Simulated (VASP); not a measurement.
Set up this calculation in VASP 6.6.1, as the native input.

| Property | Result |
| --- | --- |
| Task | relaxation of cell and atoms |
| Functional | PBE |
| Potentials or basis | VASP PAW PBE potentials, release 64 (In_d, S) |
| Cutoff | 500 eV |
| k mesh | 5 × 5 × 2 |
| Occupations | gaussian, width 0.15 eV |
| Spin | no spin polarisation |
| Dipole correction | no |
| Further INCAR settings | ALGO = Normal; EDIFF = 1e-07; IBRION = 2; EDIFFG = -0.08; NSW = 36; ISIF = 3 |

The structure of In2S lies in POSCAR:

```
In2S
1.0
    3.4938590800      0.0000000000      0.0000000000
   -1.7469295400      3.0257707200      0.0000000000
    0.0000000000      0.0000000000      6.4748925300
In S
2 1
Direct
    0.6666666700      0.3333333300      0.7587290400
    0.3333333300      0.6666666700      0.2412709600
    0.0000000000      0.0000000000      0.0000000000
```

The cell was generated, and may not be a known phase.

One way to write it, as run:

INCAR

```
SYSTEM = In2S
PREC = Accurate
ENCUT = 500
EDIFF = 1E-7
ISMEAR = 0
SIGMA = 0.15
LREAL = .False.
LASPH = .True.
NELM = 120
ALGO = Normal
ISIF = 3
LWAVE = .False.
LCHARG = .False.
GGA = PE
IBRION = 2
NSW = 36
EDIFFG = -0.08
GGA_COMPAT = .False.
NELMIN = 4
```

KPOINTS

```
Automatic mesh
0
Gamma
  5 5 2
  0 0 0
```

Potentials or basis: VASP PAW PBE potentials, release 64 (In_d, S).

Command:

```bash
$ cat potpaw_PBE.64/In_d/POTCAR potpaw_PBE.64/S/POTCAR > POTCAR
$ mpirun -np 1 vasp_std > vasp.out
```

It gave:

```
Relaxed volume                        : 28.10 Å³/atom
Relaxed cell                          : a = 4.152 Å, b = 4.152 Å, c = 5.648 Å, α = 90.00°, β = 90.00°, γ = 120.00°
Space group after relaxing (to 0.1 Å) : P-3m1 (No. 164)
Energy gained by relaxing             : 408.9 meV/atom
Ionic steps                           : 12
Pressure after relaxing               : -0.3 GPa
Largest force after relaxing          : 0.033 eV/Å
Band gap on the k mesh                : zero (bands 16 and 17 overlap by 0.56 eV)
```

Caveat: the k points lie up to 0.56 Å⁻¹ apart in the final cell, too coarse for converged energies and pressures of a metal; the volume moved by over 15 % at a fixed basis, so the end points are rough; spin-orbit coupling is left out, which moves the levels of the heavy elements; the relaxation stopped at a loose force limit of 0.08 eV/Å, so its end isn't a converged minimum.

It took 2.9 min on 1 thread of Intel Xeon 8481C (shared host), peak memory 0.19 GiB.
